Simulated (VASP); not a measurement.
# Y (Fm-3m) in VASP: notebook, part 2 of 2

VASP 6.6.1.

**3. Single point, PBE**

This run uses another cell than the first one, of 32.46 Å³/atom, 1.053 times its volume.

INCAR

```
SYSTEM = Y
  PREC = Accurate
  ENCUT = 520
  EDIFF = 1E-6
  ISMEAR = -1
  SIGMA = 0.03
  LREAL = .False.
  LASPH = .True.
  NELM = 80
  ALGO = Normal
  ISIF = 2
  LWAVE = .False.
  LCHARG = .False.
  GGA = PE
  NBANDS = 12
```

KPOINTS

```
Automatic mesh
0
Gamma
  12 12 12
  0 0 0
```

POSCAR

```
Y
1.0
    0.0000000000      2.5319287747      2.5319287747
    2.5319287747      0.0000000000      2.5319287747
    2.5319287747      2.5319287747      0.0000000000
Y
1
Direct
    0.0000000000      0.0000000000      0.0000000000
```

Potentials or basis: VASP PAW PBE potentials, release 64 (Y_sv).

On the command line:

```
$ cat potpaw_PBE.64/Y_sv/POTCAR > POTCAR
$ mpirun -np 1 vasp_std > vasp.out
```

OUTCAR:

```text
SYSTEM = Y
   PREC = Accurate
   ENCUT = 520
   EDIFF = 1E-6
   ISMEAR = -1
   LREAL = .False.
   LASPH = .True.
   NELM = 80
   ISIF = 2
   GGA = PE

 ion  position               nearest neighbor table
   1  0.000  0.000  0.000-

  LATTYP: Found a face centered cubic cell.
 ALAT       =     5.0638575494

  Lattice vectors:

 A1 = (   0.0000000000,   2.5319287747,   2.5319287747)
 A2 = (   2.5319287747,   0.0000000000,   2.5319287747)
 A3 = (   2.5319287747,   2.5319287747,   0.0000000000)

Analysis of symmetry for initial positions (statically):
=====================================================================
 Subroutine PRICEL returns:
 Original cell was already a primitive cell.

 Routine SETGRP: Setting up the symmetry group for a
 face centered cubic supercell.

 Subroutine GETGRP returns: Found 48 space group operations
 (whereof 48 operations were pure point group operations)
 out of a pool of 48 trial point group operations.

The static configuration has the point symmetry O_h .

Analysis of symmetry for dynamics (positions and initial velocities):
=====================================================================
 Subroutine PRICEL returns:
 Original cell was already a primitive cell.

 Routine SETGRP: Setting up the symmetry group for a
 face centered cubic supercell.

 Subroutine GETGRP returns: Found 48 space group operations
 (whereof 48 operations were pure point group operations)
 out of a pool of 48 trial point group operations.

The dynamic configuration has the point symmetry O_h .

 Subroutine INISYM returns: Found 48 space group operations
 (whereof 48 operations are pure point group operations),
 and found     1 'primitive' translations

----------------------------------------------------------------------------------------

                                     Primitive cell

  volume of cell :      32.4627

  direct lattice vectors                    reciprocal lattice vectors
     0.000000000  2.531928775  2.531928775    -0.197477909  0.197477909  0.197477909
     2.531928775  0.000000000  2.531928775     0.197477909 -0.197477909  0.197477909
     2.531928775  2.531928775  0.000000000     0.197477909  0.197477909 -0.197477909

  length of vectors
     3.580688012  3.580688012  3.580688012     0.342041772  0.342041772  0.342041772

  position of ions in fractional coordinates (direct lattice)
     0.000000000  0.000000000  0.000000000

  ion indices of the primitive-cell ions
   primitive index   ion index
                 1           1

----------------------------------------------------------------------------------------

 KPOINTS: Automatic mesh

Automatic generation of k-mesh.
 Grid dimensions read from file:
 generate k-points for:   12   12   12

 Generating k-lattice:

  Cartesian coordinates                     Fractional coordinates (reciprocal lattice)
    -0.016456492  0.016456492  0.016456492     0.083333333  0.000000000  0.000000000
     0.016456492 -0.016456492  0.016456492     0.000000000  0.083333333  0.000000000
     0.016456492  0.016456492 -0.016456492     0.000000000  0.000000000  0.083333333

  Length of vectors
     0.028503481  0.028503481  0.028503481

  Shift w.r.t. Gamma in fractional coordinates (k-lattice)
     0.000000000  0.000000000  0.000000000

 Subroutine IBZKPT returns following result:
 ===========================================

 Found     72 irreducible k-points:

 Following reciprocal coordinates:
            Coordinates               Weight
  0.000000  0.000000  0.000000      1.000000
  0.083333  0.000000  0.000000      8.000000
  0.166667  0.000000  0.000000      8.000000
  0.250000  0.000000  0.000000      8.000000
  0.333333  0.000000  0.000000      8.000000
  0.416667  0.000000  0.000000      8.000000
[... 16 lines left out ...]
  0.500000  0.166667  0.000000     24.000000
 -0.416667  0.166667  0.000000     24.000000
 [... further k-points ...]
   k-points           NKPTS =     72   k-points in BZ     NKDIM =     72   number of bands    NBANDS=     12
   number of dos      NEDOS =    301   number of ions     NIONS =      1
   total plane-waves  NPLWV =  21952
   dimension x,y,z NGX =    28 NGY =   28 NGZ =   28
   dimension x,y,z NGXF=    56 NGYF=   56 NGZF=   56
   ions per type =               1
   NGX,Y,Z   is equivalent  to a cutoff of  13.00, 13.00, 13.00 a.u.
   NGXF,Y,Z  is equivalent  to a cutoff of  26.00, 26.00, 26.00 a.u.
 SYSTEM =  Y
   PREC   = accura    normal or accurate (medium, high low for compatibility)
   ISTART =      0    job   : 0-new  1-cont  2-samecut
   ICHARG =      2    charge: 1-file 2-atom 10-const
   ISPIN  =      1    spin polarized calculation?
   LNONCOLLINEAR =      F non collinear calculations
   LSORBIT =      F    spin-orbit coupling
   LASPH  =      T    aspherical Exc in radial PAW
   ENCUT  =  520.0 eV  38.22 Ry    6.18 a.u.   6.66  6.66  6.66*2*pi/ulx,y,z
   NELM   =     80;   NELMIN=  2; NELMDL= -5     # of ELM steps
   EDIFF  = 0.1E-05   stopping-criterion for ELM
   LREAL  =      F    real-space projection
   EDIFFG = 0.1E-04   stopping-criterion for IOM
   NSW    =      0    number of steps for IOM
   IBRION =     -1    ionic relax: 0-MD 1-quasi-New 2-CG
   NFREE  =      0    steps in history (QN), initial steepest desc. (CG)
   ISIF   =      2    stress and relaxation
   ISYM   =      2    0-nonsym 1-usesym 2-fastsym
   POTIM  = 0.5000    time-step for ionic-motion
   TEBEG  =    0.0;   TEEND  =   0.0 temperature during run
   PSTRESS=    0.0 pullay stress
   NELECT =      11.0000    total number of electrons
   NUPDOWN=      -1.0000    fix difference up-down
   EMIN   =  10.00;   EMAX   =-10.00  energy-range for DOS
   EFERMI =   0.00;   METHOD = LEGACY
   ISMEAR =    -1;   SIGMA  =   0.03  broadening in eV -4-tet -1-fermi 0-gaus
   EFERMI_NEDOS =   21; number of points for ismear=-14 and -15
   IALGO  =     38    algorithm
   IMIX   =      4    mixing-type and parameters
     AMIX     =   0.40;   BMIX     =  1.00
     AMIX_MAG =   1.60;   BMIX_MAG =  1.00
  volume/ion in A,a.u.               =      32.46       219.07
  Fermi-wavevector in a.u.,A,eV,Ry     =   1.141329  2.156799 17.723387  1.302632
  Thomas-Fermi vector in A             =   2.278030
   LORBIT       =      0    0 simple, 1 ext, 2 COOP (PROOUT), +10 PAW based schemes
   GGA     = PE    functional components
   LHFCALC =     F    Hartree Fock is set to
   AEXX    =    0.0000 exact exchange contribution
   IVDW    =     0    specifies the selected vdW correction
   LEPSILON=     F    determine dielectric tensor
   LRPA    =     F    only Hartree local field effects (RPA)
 non-spin polarized calculation
  energy-cutoff  :      520.00
  volume of cell :       32.46
 maximum number of plane-waves:       895
   NGX = 13   NGY = 13   NGZ = 13

 number of electron      11.0000000 magnetization

 Free energy of the ion-electron system (eV)
  ---------------------------------------------------
  ext. energy  EPLUGINS =         0.00000000
  ---------------------------------------------------
  free energy    TOTEN  =        -6.40835476 eV

  energy without entropy =       -6.40320483  energy(sigma->0) =       -6.40577980

 E-fermi :   3.1041     XC(G=0):  -9.4689

 val. band max:        3.0865896475   @ k =  -0.2500   0.4167   0.1667
 cond. band min:       3.1104143131   @ k =  -0.3333   0.2500   0.0000
 fundamental gap:      0.0238246656
 Fermi energy:         3.1041270612

 k-point     1 :       0.0000    0.0000    0.0000
  band No.  band energies     occupation
      1     -39.5615      2.00000
      2     -19.2577      2.00000
      3     -19.2577      2.00000
      4     -19.2577      2.00000
      5      -1.6504      2.00000
      6       4.9019      0.00000
      7       4.9019      0.00000
      8       4.9019      0.00000
      9       6.9138      0.00000
     10       6.9138      0.00000
     11      12.0864      0.00000
     12      15.3631      0.00000
[... 331 lines left out ...]
 k-point    24 :      -0.4167    0.1667    0.0000
  band No.  band energies     occupation
      1     -39.4893      2.00000
      2     -19.7753      2.00000
      3     -19.4374      2.00000
      4     -19.3535      2.00000
      5       1.7053      2.00000
      6       3.2274      0.03231
      7       4.2075      0.00000
      8       5.2440      0.00000
      9       7.9731      0.00000
     10       8.9549      0.00000
     11      10.5426      0.00000
     12      13.3092      0.00000

 [... further k-points ...]

------------------------ aborting loop because EDIFF is reached ----------------------------------------

  FORCE on cell =-STRESS in cart. coord.  units (eV):
  Direction    XX          YY          ZZ          XY          YZ          ZX
  --------------------------------------------------------------------------------------
  -------------------------------------------------------------------------------------
  Total       -0.0334261     -0.0334261     -0.0334261      0.0000000      0.0000000      0.0000000
  in kB       -1.6497260     -1.6497260     -1.6497260      0.0000000      0.0000000      0.0000000
  external PRESSURE =      -1.6497260 kB  Pullay stress =       0.0000000 kB

 VOLUME and BASIS-vectors are now :
 -----------------------------------------------------------------------------
  energy-cutoff  :      520.00
  volume of cell :       32.46
      direct lattice vectors                 reciprocal lattice vectors
     0.000000000  2.531928775  2.531928775    -0.197477909  0.197477909  0.197477909
     2.531928775  0.000000000  2.531928775     0.197477909 -0.197477909  0.197477909
     2.531928775  2.531928775  0.000000000     0.197477909  0.197477909 -0.197477909

 POSITION                                       TOTAL-FORCE (eV/Angst)
 -----------------------------------------------------------------------------------
      0.00000      0.00000      0.00000         0.000000      0.000000      0.000000
 -----------------------------------------------------------------------------------
    total drift:                               -0.000000     -0.000000     -0.000000

  FREE ENERGIE OF THE ION-ELECTRON SYSTEM (eV)
  ---------------------------------------------------
  free  energy   TOTEN  =        -6.4083547649 eV

  energy  without entropy=       -6.4032048297  energy(sigma->0) =       -6.40577980
```

It took 21 s on 1 thread of Intel Xeon 6975P-C (Granite Rapids), shared host; peak memory 0.18 GiB.

What came out:

```yaml
Free_energy: -6.4084 eV
Pressure: -0.2 GPa
```

**4. Single point, PBE (volume scaled by 0.975)**

INCAR

```
PREC = Accurate
ENCUT = 520
EDIFF = 1E-6
ISMEAR = -1
SIGMA = 0.03
LREAL = F
LASPH = T
NELM = 80
ALGO = Normal
ISIF = 2
LWAVE = F
LCHARG = T
GGA = PE
LELF = T
LVHAR = T
NBANDS = 12
```

KPOINTS

```
Automatic mesh
0
Gamma
  12 12 12
```

POSCAR

```
Y
1.0
    0.0000000000      2.5106510563      2.5106510563
    2.5106510563      0.0000000000      2.5106510563
    2.5106510563      2.5106510563      0.0000000000
Y
1
Direct
    0.0000000000      0.0000000000      0.0000000000
```

On the command line:

```
$ cat potpaw_PBE.64/Y_sv/POTCAR > POTCAR
$ mpirun -np 1 vasp_std > vasp.out
```

Run time: 23 s. Hardware: 1 thread of Intel Xeon 6975P-C (Granite Rapids), shared host; peak memory 0.18 GiB.

It converged, with:

```yaml
Free_energy: -6.4065 eV
Pressure: 0.9 GPa
```

Levels at points of the mesh, in eV from the Fermi level:
```
           k point  band 2  band 3  band 4  band 5  band 6  band 7  band 8  band 9
(0.00, 0.00, 0.00)  -22.28  -22.28  -22.28   -4.79    1.83    1.83    1.83    3.91
(0.50, 0.00, 0.00)  -22.90  -22.36  -22.36   -2.00    0.71    1.66    1.66    5.41
(0.50, 0.50, 0.00)  -22.86  -22.50  -22.50   -1.80   -0.91    2.21    5.42    5.84
```

Caveat: the cell differs from its parent crystal (volume scaled by 0.975).

**5. The runs side by side**

```tsv
cell	gap on the mesh (eV)	pressure (GPa)
a = 3.520 Å, angles 60.0°, 1 atom	none	2.0
a = 3.581 Å, angles 60.0°, 1 atom	none	-0.2
a = 3.551 Å, angles 60.0°, 1 atom	none	0.9
```

Alike in all rows: task single point; level PBE; potentials or basis VASP PAW PBE potentials, release 64 (Y_sv); no spin polarisation; k mesh 12 × 12 × 12; cutoff (eV) 520; smearing fermi-dirac 0.03 eV.

Total energies depend on the potentials used, so only differences within one code and one set of settings carry meaning.
